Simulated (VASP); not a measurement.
A run of VASP 6.6.1 is set up as follows.

File POSCAR:

```
BeGeSb2
1.0
    4.1745184527      0.0000000000      0.0000000000
    0.0000000000      4.1745184527      0.0000000000
    0.0000000000      0.0000000000      5.8346868276
Be Sb Ge
1 2 1
Direct
    0.0000000000      0.0000000000      0.0000000000
    0.0000000000      0.5000000000      0.2194401828
    0.5000000000      0.0000000000      0.7805598172
    0.5000000000      0.5000000000      0.5000000000
```

INCAR.step1

```
SYSTEM = BeGeSb2
ALGO = Normal
EDIFF = 1E-4
ENCUT = 520
GGA = PE
ISMEAR = -1
LASPH = .True.
LCHARG = .False.
LREAL = .False.
LWAVE = .True.
NBANDS = 21
NELM = 80
PREC = Accurate
SIGMA = 0.02
```

INCAR.step2

```
SYSTEM = BeGeSb2
ALGO = Normal
BPARAM = 11.95
CPARAM = 0.0093
EDIFF = 1E-6
ENCUT = 520
ISIF = 2
ISMEAR = -1
ISTART = 1
IVDW_NL = 2
LASPH = .True.
LCHARG = .False.
LMIXTAU = .True.
LREAL = .False.
LUSE_VDW = .True.
LWAVE = .False.
METAGGA = R2SCAN
NBANDS = 21
NELM = 80
PREC = Accurate
SIGMA = 0.02
```

File KPOINTS:

```
k-points
0
Gamma
  4 4 4
  0 0 0
```

Potentials or basis: VASP PAW PBE potentials, release 64 (Be, Sb, Ge_d).

Command:

```bash
$ cat potpaw_PBE.64/Be/POTCAR potpaw_PBE.64/Sb/POTCAR potpaw_PBE.64/Ge_d/POTCAR > POTCAR
$ cp INCAR.step1 INCAR
$ mpirun -np 1 vasp_std > vasp.out
$ cp INCAR.step2 INCAR
$ mpirun -np 1 vasp_std > vasp.out
```

(1) Estimate the pressure.

(2) What does it give for the largest force?

(3) Predict the band gap on the k mesh.

Answers

(1) -0.3 GPa.

(2) 0.048 eV/Å.

(3) zero (bands 13 and 14 overlap by 0.43 eV).

Caveat: the k points lie up to 0.38 Å⁻¹ apart; semilocal functionals underestimate gaps, and a narrow one can read as zero; the PAW data sets were made with another functional, which shifts forces and pressure a little; spin-orbit coupling is left out, which moves the levels of the heavy elements.

The VASP run behind this (4 atoms in its input) took 2.7 min on one MPI rank of Intel Xeon 8259CL. The host was shared with other jobs, which can slow a run.
